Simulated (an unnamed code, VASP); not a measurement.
Sb: VASP beside the unnamed code

File INCAR:

```
SYSTEM = Sb
PREC = Accurate ; ENCUT = 400
EDIFF = 1E-8 ; ISMEAR = -1
SIGMA = 0.025 ; LREAL = .FALSE.
LASPH = .TRUE. ; NELM = 120
ALGO = Normal ; ISIF = 2
LWAVE = .FALSE. ; LCHARG = .FALSE.
GGA = RE ; LEFG = .TRUE.
ISYM = 0 ; NBANDS = 22
GGA_COMPAT = .FALSE.
```

Contents of KPOINTS:

```
Automatic mesh
0
G
  9 9 9
  0 0 0
```

POSCAR

```
Sb
1.0
    2.1506003320      1.2416496806      3.7440000000
   -2.1506003320      1.2416496806      3.7440000000
    0.0000000000     -2.4832993611      3.7440000000
Sb
2
Direct
    0.2336400000      0.2336400000      0.2336400000
    0.7663600000      0.7663600000      0.7663600000
```

Input for the unnamed code:

```yaml
crystal:
  lattice:
    - [2.150600332, 1.2416496806, 3.744]
    - [-2.150600332, 1.2416496806, 3.744]
    - [0.0, -2.4832993611, 3.744]
  atoms:
    - { symbol: Sb, position: [0.23364, 0.23364, 0.23364] }
    - { symbol: Sb, position: [0.76636, 0.76636, 0.76636] }
  symmetry: { detect: false }
kpoints:
  mp_grid: { grid: [9, 9, 9] }
  band_path:
    path:
      - [0.0, 0.0, 0.0]
      - [0.5, 0.5, 0.5]
      - [0.7600111779, 0.2399888221, 0.5]
      - [0.5, -0.2399888221, 0.2399888221]
      - [0.5, 0.0, 0.0]
      - [0.0, 0.0, 0.0]
      - [0.369994411, -0.369994411, 0.0]
      - [0.630005589, 0.0, 0.369994411]
      - [0.5, 0.0, 0.5]
    npoints: 5
scf:
  occupations: { method: fermi_dirac, width: 0.025 }
hamiltonian:
  xc: revpbe
  pseudopotentials: { kind: paw }
output:
  forces: true
  stress: true
  eigenvalues: true
  efg: { contact_densities: true }
```

Alike in both runs: task electric field gradients; functional revPBE; k mesh 9 × 9 × 9; occupations fermi-dirac, width 0.025 eV; no spin polarisation.

```csv
,VASP,unnamed code
version,VASP 6.6.1,unnamed code
potentials or method,"VASP PAW PBE potentials, release 64 (Sb_d_GW)","PAW with the unnamed code's default frozen-core files, scalar-relativistic"
plane-wave cutoff (eV),400,420
valence electrons in the cell,30,30
```

|  | VASP | unnamed code | unnamed code less VASP |
| --- | --- | --- | --- |
| rms of the force components (eV/Å) | 0.126 | 0.126 | -0.0001 |

VASP's potentials were made for PBE, not for revPBE. Atom by atom the forces differ by 0.000 eV/Å (rms over components). The functional is the same, so the differences come from potentials, cutoffs and numerics.

Spin-orbit coupling is off throughout.

Cost of the runs:

|  | VASP | unnamed code |
| --- | --- | --- |
| wall time | not given | 15 s |
| run on | 1 core | 1 thread |
| processor | Intel Xeon 6975P-C (Granite Rapids) | AMD EPYC 9R45 (Zen 5) |
| launch command | `mpirun -np 1 vasp_std > vasp.out` | `dft run input.yaml --threads 1 --pin off --max-ram 2048MiB --backend cpu --events-out ev --progress --plain --runs-dir out` |

Each time is that of a single run on a shared host, so it is rough. A run may also have computed things that aren't shown. The unnamed code was a development build. These times show the scale of the cost.
